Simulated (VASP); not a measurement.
AlN, 4 atoms in the cell. Symmetry: P6_3mc, No. 186, hexagonal system. The conventional cell has a = 3.112 Å, b = 3.112 Å, c = 4.982 Å, α = 90.00°, β = 90.00°, γ = 120.00°. Al (site symmetry 3m) has 4 N at 1.89 to 1.90 Å within 2.5 Å. Within 2.5 Å of N (site symmetry 3m) lie 4 Al at 1.89 to 1.90 Å. 

| Item | Value |
| --- | --- |
| Program | VASP 6.6.1 |
| Task | single point |
| Functional | LDA |
| Potentials or basis | VASP PAW LDA potentials, release 64 (Al, N) |
| Cutoff | 600 eV |
| k mesh | 6 × 6 × 4 |
| Occupations | gaussian, width 0.1 eV |
| Spin | no spin polarisation |
| Dipole correction | no |
| Further INCAR settings | ALGO = Normal; EDIFF = 1e-06; NBANDS = 16 |

Potentials or basis: VASP PAW LDA potentials, release 64 (Al, N).

Run with:

```bash
$ cat potpaw_LDA.64/Al/POTCAR potpaw_LDA.64/N/POTCAR > POTCAR
$ mpirun -np 1 vasp_std > vasp.out
```

Hardware: 1 thread of Intel Xeon 8481C, on a shared host.

Task: Estimate the wall time of this run.

Result: It took 11 s on 1 thread of Intel Xeon 8481C, with other jobs on the host, peak memory 0.15 GiB. Counts: scf iterations 12, k points 21.
